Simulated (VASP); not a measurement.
# TiB2 (AlB2 type) (P6/mmm) in VASP: single point with PBEsol

Aim: the single point of TiB2 (AlB2 type) with PBEsol.

Program: VASP 6.6.1. These are calculated values, not measurements. Logs are shortened: lines on timing, memory, paths and dates and some standing lists are left out, and cuts for length are marked.

### Step 1. The cell of the first run

Symmetry: P6/mmm, No. 191, hexagonal system. The conventional cell has a = 3.017 Å, b = 3.017 Å, c = 3.185 Å, α = 90.00°, β = 90.00°, γ = 120.00°. Within 3.2 Å of Ti (site symmetry 6/mmm) lie 12 B at 2.36 Å and 8 Ti at 3.02 to 3.19 Å. B (site symmetry -6m2) has 3 B at 1.74 Å and 6 Ti at 2.36 Å within 2.4 Å.

### Step 2. Single point, PBEsol (8.37 Å³/atom)

File POSCAR:

```
TiB2
1.0
    3.0174026639      0.0000000000      0.0000000000
   -1.5087013319      2.6131473604      0.0000000000
    0.0000000000      0.0000000000      3.1851538341
Ti B
1 2
Direct
    0.0000000000      0.0000000000      0.0000000000
    0.3333333333      0.6666666667      0.5000000000
    0.6666666667      0.3333333333      0.5000000000
```

File INCAR.step1:

```
SYSTEM = TiB2
PREC     = Accurate       ! precision mode
ENCUT    = 420            ! plane-wave cutoff, eV
EDIFF    = 1E-6           ! SCF threshold, eV
ISMEAR   = -1             ! smearing method
SIGMA    = 0.08           ! smearing width, eV
LREAL    = .FALSE.        ! projectors in reciprocal space
LASPH    = .TRUE.         ! aspherical terms in the spheres
NELM     = 120            ! most SCF steps
ALGO     = Normal         ! electronic algorithm
ISIF     = 2              ! what is computed and relaxed
LWAVE    = .FALSE.        ! write WAVECAR
LCHARG   = .TRUE.         ! write CHGCAR
LMAXMIX  = 4              ! l up to which the mixer works
GGA      = PS             ! functional
NBANDS   = 16             ! bands
GGA_COMPAT= .FALSE.      
NEDOS    = 2001           ! points of the DOS
LORBIT   = 11             ! projections on sites
```

File KPOINTS.step1:

```
regular mesh
0
G
  11 11 9
  0 0 0
```

File INCAR.step2:

```
SYSTEM = TiB2
PREC     = Accurate       ! precision mode
ENCUT    = 420            ! plane-wave cutoff, eV
EDIFF    = 1E-6           ! SCF threshold, eV
ISMEAR   = -5             ! smearing method
SIGMA    = 0.08           ! smearing width, eV
LREAL    = .FALSE.        ! projectors in reciprocal space
LASPH    = .TRUE.         ! aspherical terms in the spheres
NELM     = 120            ! most SCF steps
ALGO     = Normal         ! electronic algorithm
ISIF     = 2              ! what is computed and relaxed
LWAVE    = .FALSE.        ! write WAVECAR
LCHARG   = .FALSE.        ! write CHGCAR
LMAXMIX  = 4              ! l up to which the mixer works
GGA      = PS             ! functional
LORBIT   = 11             ! projections on sites
NEDOS    = 2001           ! points of the DOS
ICHARG   = 11             ! starting density
GGA_COMPAT= .FALSE.
```

File KPOINTS.step2:

```
regular mesh
0
G
  17 17 14
  0 0 0
```

Potentials or basis: VASP PAW PBE potentials, release 64 (Ti_sv, B).

Started as:

```sh
$ cat potpaw_PBE.64/Ti_sv/POTCAR potpaw_PBE.64/B/POTCAR > POTCAR
$ cp INCAR.step1 INCAR
$ cp KPOINTS.step1 KPOINTS
$ mpirun -np 1 vasp_std > vasp.out
$ cp INCAR.step2 INCAR
$ cp KPOINTS.step2 KPOINTS
$ mpirun -np 1 vasp_std > vasp.out
```

OUTCAR:

```text
SYSTEM = TiB2
   PREC = Accurate
   ENCUT = 420
   EDIFF = 1E-6
   ISMEAR = -5
   LREAL = .FALSE.
   LASPH = .TRUE.
   NELM = 120
   ISIF = 2
   GGA = PS
   LORBIT = 11
   ICHARG = 11

 ion  position               nearest neighbor table
   1  0.000  0.000  0.000-   2 2.36   3 2.36   2 2.36   3 2.36   2 2.36   2 2.36   3 2.36   3 2.36
                             3 2.36   3 2.36   2 2.36   2 2.36
   2  0.333  0.667  0.500-   3 1.74   3 1.74   3 1.74   1 2.36   1 2.36   1 2.36   1 2.36   1 2.36
                             1 2.36
   3  0.667  0.333  0.500-   2 1.74   2 1.74   2 1.74   1 2.36   1 2.36   1 2.36   1 2.36   1 2.36
                             1 2.36

  LATTYP: Found a hexagonal cell.
 ALAT       =     3.0174026639
 C/A-ratio  =     1.0555945589

  Lattice vectors:

 A1 = (   3.0174026639,   0.0000000000,   0.0000000000)
 A2 = (  -1.5087013319,   2.6131473604,   0.0000000000)
 A3 = (   0.0000000000,   0.0000000000,   3.1851538341)

Analysis of symmetry for initial positions (statically):
=====================================================================
 Subroutine PRICEL returns:
 Original cell was already a primitive cell.

 Routine SETGRP: Setting up the symmetry group for a
 hexagonal supercell.

 Subroutine GETGRP returns: Found 24 space group operations
 (whereof 24 operations were pure point group operations)
 out of a pool of 24 trial point group operations.

The static configuration has the point symmetry D_6h.

Analysis of symmetry for dynamics (positions and initial velocities):
=====================================================================
 Subroutine PRICEL returns:
 Original cell was already a primitive cell.

 Routine SETGRP: Setting up the symmetry group for a
 hexagonal supercell.

 Subroutine GETGRP returns: Found 24 space group operations
 (whereof 24 operations were pure point group operations)
 out of a pool of 24 trial point group operations.

The dynamic configuration has the point symmetry D_6h.

 Subroutine INISYM returns: Found 24 space group operations
 (whereof 24 operations are pure point group operations),
 and found     1 'primitive' translations

----------------------------------------------------------------------------------------

                                     Primitive cell

  volume of cell :      25.1147

  direct lattice vectors                    reciprocal lattice vectors
     3.017402664  0.000000000  0.000000000     0.331410856  0.191340147  0.000000000
    -1.508701332  2.613147360  0.000000000     0.000000000  0.382680294  0.000000000
     0.000000000  0.000000000  3.185153834     0.000000000  0.000000000  0.313956579

  length of vectors
     3.017402664  3.017402664  3.185153834     0.382680294  0.382680294  0.313956579

  position of ions in fractional coordinates (direct lattice)
     0.000000000  0.000000000  0.000000000
     0.333333333  0.666666667  0.500000000
     0.666666667  0.333333333  0.500000000

  ion indices of the primitive-cell ions
   primitive index   ion index
                 1           1
                 2           2
                 3           3

----------------------------------------------------------------------------------------

 KPOINTS: regular mesh

Automatic generation of k-mesh.
 Grid dimensions read from file:
 generate k-points for:   17   17   14

 Generating k-lattice:

  Cartesian coordinates                     Fractional coordinates (reciprocal lattice)
     0.019494756  0.011255303  0.000000000     0.058823529  0.000000000  0.000000000
     0.000000000  0.022510606  0.000000000     0.000000000  0.058823529  0.000000000
     0.000000000  0.000000000  0.022425470     0.000000000  0.000000000  0.071428571

  Length of vectors
     0.022510606  0.022510606  0.022425470

  Shift w.r.t. Gamma in fractional coordinates (k-lattice)
     0.000000000  0.000000000  0.000000000

 TETIRR: Found   4165 inequivalent tetrahedra from    24276

 Subroutine IBZKPT returns following result:
 ===========================================

 Found    264 irreducible k-points:

 Following reciprocal coordinates:
            Coordinates               Weight
  0.000000  0.000000  0.000000      1.000000
  0.058824 -0.000000  0.000000      6.000000
  0.117647 -0.000000  0.000000      6.000000
  0.176471  0.000000  0.000000      6.000000
  0.235294 -0.000000  0.000000      6.000000
  0.294118  0.000000  0.000000      6.000000
[... 16 lines left out ...]
  0.411765  0.117647  0.000000     12.000000
  0.176471  0.176471  0.000000      6.000000
 [... further k-points ...]
   k-points           NKPTS =    264   k-points in BZ     NKDIM =    264   number of bands    NBANDS=     13
   number of dos      NEDOS =   2001   number of ions     NIONS =      3
   total plane-waves  NPLWV =   9600
   dimension x,y,z NGX =    20 NGY =   20 NGZ =   24
   dimension x,y,z NGXF=    40 NGYF=   40 NGZF=   48
   ions per type =               1   2
   NGX,Y,Z   is equivalent  to a cutoff of  11.02, 11.02, 12.53 a.u.
   NGXF,Y,Z  is equivalent  to a cutoff of  22.04, 22.04, 25.05 a.u.
 SYSTEM =  TiB2
   PREC   = accura    normal or accurate (medium, high low for compatibility)
   ISTART =      0    job   : 0-new  1-cont  2-samecut
   ICHARG =     11    charge: 1-file 2-atom 10-const
   ISPIN  =      1    spin polarized calculation?
   LNONCOLLINEAR =      F non collinear calculations
   LSORBIT =      F    spin-orbit coupling
   LASPH  =      T    aspherical Exc in radial PAW
   ENCUT  =  420.0 eV  30.87 Ry    5.56 a.u.   5.04  5.04  5.32*2*pi/ulx,y,z
   NELM   =    120;   NELMIN=  2; NELMDL=  0     # of ELM steps
   EDIFF  = 0.1E-05   stopping-criterion for ELM
   LREAL  =      F    real-space projection
   EDIFFG = 0.1E-04   stopping-criterion for IOM
   NSW    =      0    number of steps for IOM
   IBRION =     -1    ionic relax: 0-MD 1-quasi-New 2-CG
   NFREE  =      0    steps in history (QN), initial steepest desc. (CG)
   ISIF   =      2    stress and relaxation
   ISYM   =      2    0-nonsym 1-usesym 2-fastsym
   POTIM  = 0.5000    time-step for ionic-motion
   TEBEG  =    0.0;   TEEND  =   0.0 temperature during run
   PSTRESS=    0.0 pullay stress
   NELECT =      18.0000    total number of electrons
   NUPDOWN=      -1.0000    fix difference up-down
   EMIN   =  10.00;   EMAX   =-10.00  energy-range for DOS
   EFERMI =   0.00;   METHOD = LEGACY
   ISMEAR =    -5;   SIGMA  =   0.08  broadening in eV -4-tet -1-fermi 0-gaus
   EFERMI_NEDOS =   21; number of points for ismear=-14 and -15
   IALGO  =     38    algorithm
   IMIX   =      4    mixing-type and parameters
     AMIX     =   0.40;   BMIX     =  1.00
     AMIX_MAG =   1.60;   BMIX_MAG =  1.00
  volume/ion in A,a.u.               =       8.37        56.49
  Fermi-wavevector in a.u.,A,eV,Ry     =   1.465064  2.768569 29.203698  2.146411
  Thomas-Fermi vector in A             =   2.580965
   LORBIT       =     11    0 simple, 1 ext, 2 COOP (PROOUT), +10 PAW based schemes
   GGA     = PS    functional components
   LHFCALC =     F    Hartree Fock is set to
   AEXX    =    0.0000 exact exchange contribution
   IVDW    =     0    specifies the selected vdW correction
   LEPSILON=     F    determine dielectric tensor
   LRPA    =     F    only Hartree local field effects (RPA)
 non-spin polarized calculation
 Fermi weights with tetrahedron method with Bloechl corrections
  energy-cutoff  :      420.00
  volume of cell :       25.11
 maximum number of plane-waves:       504

 number of electron      17.9999995 magnetization

 Free energy of the ion-electron system (eV)
  ---------------------------------------------------
  ext. energy  EPLUGINS =         0.00000000
  ---------------------------------------------------
  free energy    TOTEN  =       -25.78776539 eV

  energy without entropy =      -25.78776539  energy(sigma->0) =      -25.78776539

 E-fermi :  10.2114     XC(G=0): -12.9773

 val. band max:       10.2821140876   @ k =   0.0000   0.0000   0.2143
 cond. band min:       9.9478408767   @ k =   0.3529   0.1765   0.0000
 fundamental gap:     -0.3342732108
 Fermi energy:        10.2114242756

 k-point     1 :       0.0000    0.0000    0.0000
  band No.  band energies     occupation
      1     -46.4901      2.00000
      2     -22.9495      2.00000
      3     -22.6326      2.00000
      4     -22.6326      2.00000
      5      -3.4235      2.00000
      6       7.4406      2.00000
      7       7.4406      2.00000
      8       7.9431      2.00000
      9       7.9679      2.00000
     10      12.1053      0.00000
     11      12.1053      0.00000
     12      13.9864      0.00000
     13      13.9864      0.00000

 k-point     2 :       0.0588   -0.0000    0.0000
  band No.  band energies     occupation
      1     -46.4878      2.00000
      2     -22.9470      2.00000
      3     -22.6477      2.00000
      4     -22.6360      2.00000
      5      -3.3552      2.00000
      6       7.2476      2.00000
      7       7.4317      2.00000
      8       7.8807      2.00000
      9       8.0012      2.00000
     10      12.0852      0.00000
     11      12.2310      0.00000
     12      13.6664      0.00000
     13      13.7101      0.00000
[... 321 lines left out ...]
 k-point    23 :       0.4118    0.1176    0.0000
  band No.  band energies     occupation
      1     -46.4291      2.00000
      2     -23.0460      2.00000
      3     -22.8731      2.00000
      4     -22.7684      2.00000
      5       0.5313      2.00000
      6       1.4016      2.00000
      7       5.4883      2.00000
      8       7.1024      2.00000
      9       9.0342      2.00000
     10      10.5544      0.00406
     11      12.5752      0.00000
     12      13.2752      0.00000
     13      14.8196      0.00000

 k-point    24 :       0.1765    0.1765    0.0000
  band No.  band energies     occupation
      1     -46.4497      2.00000
      2     -22.9049      2.00000
      3     -22.8990      2.00000
      4     -22.7273      2.00000
      5      -1.7019      2.00000
      6       4.3910      2.00000
      7       5.8051      2.00000
      8       7.2324      2.00000
      9       9.2137      2.00000
     10      11.0804      0.00000
     11      11.6569      0.00000
     12      13.1241      0.00000
     13      14.6445      0.00000

 [... further k-points ...]

------------------------ aborting loop because EDIFF is reached ----------------------------------------

  FORCE on cell =-STRESS in cart. coord.  units (eV):
  Direction    XX          YY          ZZ          XY          YZ          ZX
  --------------------------------------------------------------------------------------
  -------------------------------------------------------------------------------------
  Total        0.0880309      0.0880309      0.0523494      0.0000000      0.0000000      0.0000000
  in kB        5.6158834      5.6158834      3.3396028      0.0000000      0.0000000      0.0000000
  external PRESSURE =       4.8571232 kB  Pullay stress =       0.0000000 kB

 VOLUME and BASIS-vectors are now :
 -----------------------------------------------------------------------------
  energy-cutoff  :      420.00
  volume of cell :       25.11
      direct lattice vectors                 reciprocal lattice vectors
     3.017402664  0.000000000  0.000000000     0.331410856  0.191340147  0.000000000
    -1.508701332  2.613147360  0.000000000     0.000000000  0.382680294  0.000000000
     0.000000000  0.000000000  3.185153834     0.000000000  0.000000000  0.313956579

 POSITION                                       TOTAL-FORCE (eV/Angst)
 -----------------------------------------------------------------------------------
      0.00000      0.00000      0.00000        -0.000000      0.000000      0.000000
     -0.00000      1.74210      1.59258        -0.000000      0.000000      0.000000
      1.50870      0.87105      1.59258         0.000000     -0.000000      0.000000
 -----------------------------------------------------------------------------------
    total drift:                               -0.000000      0.000000      0.000000

  FREE ENERGIE OF THE ION-ELECTRON SYSTEM (eV)
  ---------------------------------------------------
  free  energy   TOTEN  =       -25.7877653865 eV

  energy  without entropy=      -25.7877653865  energy(sigma->0) =      -25.78776539

 total charge

# of ion       s       p       d       tot
------------------------------------------
    1        2.182   6.224   2.073  10.478
    2        0.688   1.335   0.000   2.023
    3        0.688   1.335   0.000   2.023
--------------------------------------------------
tot          3.558   8.893   2.073  14.523
```

It took 40 s on 1 thread of Intel Xeon (Emerald Rapids), shared host; peak memory 0.18 GiB.

Results:

| Item | Value |
| --- | --- |
| Valence electrons inside the program's atomic spheres | Ti 10.48; B 2.02 |

Caveat: the PAW data sets were made with another functional, which shifts forces and pressure a little.
